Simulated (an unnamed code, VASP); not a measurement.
## Cs: VASP beside the unnamed code

```xyz
8
Lattice="10.4573 0.0000 0.0000 0.0000 10.4573 0.0000 0.0000 0.0000 9.0558" Properties=species:S:1:pos:R:3 pbc="T T T"
Cs    4.6027    7.8040    0.0000
Cs    5.8546    2.6533    0.0000
Cs    7.8040    5.8546    4.5279
Cs    2.6533    4.6027    4.5279
Cs    9.8313    7.8819    0.0000
Cs    0.6260    2.5754    0.0000
Cs    7.8819    0.6260    4.5279
Cs    2.5754    9.8313    4.5279
```

Alike in both runs: task single point; functional r2SCAN; k mesh 2 × 2 × 2; occupations gaussian, width 0.1 eV; no spin polarisation.

```csv
,VASP,unnamed code
version,VASP 6.6.1,unnamed code
potentials or method,"VASP PAW PBE potentials, release 64 (Cs_sv)","scalar-relativistic, plane waves, PAW"
plane-wave cutoff (eV),520,500
valence electrons in the cell,72,72
```

```csv
,VASP,unnamed code,unnamed code less VASP
gap on the k mesh at the Fermi level (eV),none,none,-
pressure (GPa),0.0,0.0,0.00
"traceless stress, the component that is largest in VASP (GPa)",-0.06,-0.06,0.000
rms of the force components (eV/Å),0.005,0.005,-0.0001
```

VASP's potentials were made for PBE, not for r2SCAN. Atom by atom the forces differ by 0.000 eV/Å (rms over components). A gap of «none» marks a metal or a gap that the smearing closes.

Neither program's run includes spin-orbit coupling.
